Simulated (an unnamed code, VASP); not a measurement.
## C: VASP beside the unnamed code

File INCAR:

```
SYSTEM = C
PREC = Accurate ; ENCUT = 600
EDIFF = 1E-6 ; ISMEAR = 0
SIGMA = 0.1 ; LREAL = .FALSE.
LASPH = .TRUE. ; NELM = 100
ALGO = Normal ; ISIF = 3
LWAVE = .FALSE. ; LCHARG = .FALSE.
GGA = PE ; IBRION = 2
NSW = 100 ; EDIFFG = -0.01
```

Contents of KPOINTS:

```
regular mesh
0
G
  34 20 12
  0 0 0
```

The input POSCAR:

```
C
1.0
    1.6127608849      0.0000000000      0.0000000000
    0.0000000000      2.7298976851      0.0000000000
    0.0000000000      0.0000000000      4.3692138506
C
2
Direct
    0.0000000000      0.5000000000      0.6216356196
    0.5000000000      0.0000000000      0.3783643804
```

Input for the unnamed code:

```yaml
crystal:
  lattice:
    - [1.6127608849, 0.0, 0.0]
    - [0.0, 2.7298976851, 0.0]
    - [0.0, 0.0, 4.3692138506]
  atoms:
    - { symbol: C, position: [0.0, 0.5, 0.6216356196] }
    - { symbol: C, position: [0.5, 0.0, 0.3783643804] }
basis:
  ecutwfc: 420
kpoints:
  mp_grid: { grid: [34, 20, 12] }
hamiltonian:
  xc: pbe
scf:
  occupations: { method: gaussian, width: 0.1 }
output:
  forces: true
  stress: true
  eigenvalues: true
relax:
  adjacent_minimum: "off"
  f_tol: 0.01
  max_steps: 80
  cell: { stress_tol: 0.05 }
```

Alike in both runs: task relaxation of cell and atoms; functional PBE; k mesh 34 × 20 × 12; occupations gaussian, width 0.1 eV; no spin polarisation.

|  | VASP | unnamed code |
| --- | --- | --- |
| version | VASP 6.6.1 | unnamed code |
| potentials or method | VASP PAW PBE potentials, release 64 (C), cutoff 600 eV | scalar-relativistic, plane waves, PAW |
| valence electrons in the cell | 8 | 8 |

```tsv
	VASP	unnamed code	unnamed code less VASP
gap on the k mesh at the Fermi level, each at its own relaxed structure (eV)	none	none	-
relaxed volume (Å³/atom)	12.66	21.47	+8.813
relaxed cell length with the largest relative difference (Å)	5.668	7.545	+1.8775
```

A gap of «none» marks a metal or a gap that the smearing closes. One of these differences is far larger than is usual between the two programs; its cause wasn't traced.

Noted on VASP's run: the volume moved by over 15 %.

Cost of the runs:

|  | VASP | unnamed code |
| --- | --- | --- |
| wall time | not given | 36 min |
| run on | 1 core | 1 thread |
| processor | Intel Xeon 6975P-C (Granite Rapids) | Intel Xeon at 2.5 GHz (Skylake/Cascade Lake) |
| launch command | `mpirun -np 1 vasp_std > vasp.out` | `dft run input.yaml --threads 1 --pin off --max-ram 2560MiB --backend cpu --events-out ev --progress --plain --runs-dir out` |

Each time is that of a single run on a shared host, so it is rough. The unnamed code's time covers its whole relaxation, of 50 steps. The unnamed code was a development build.
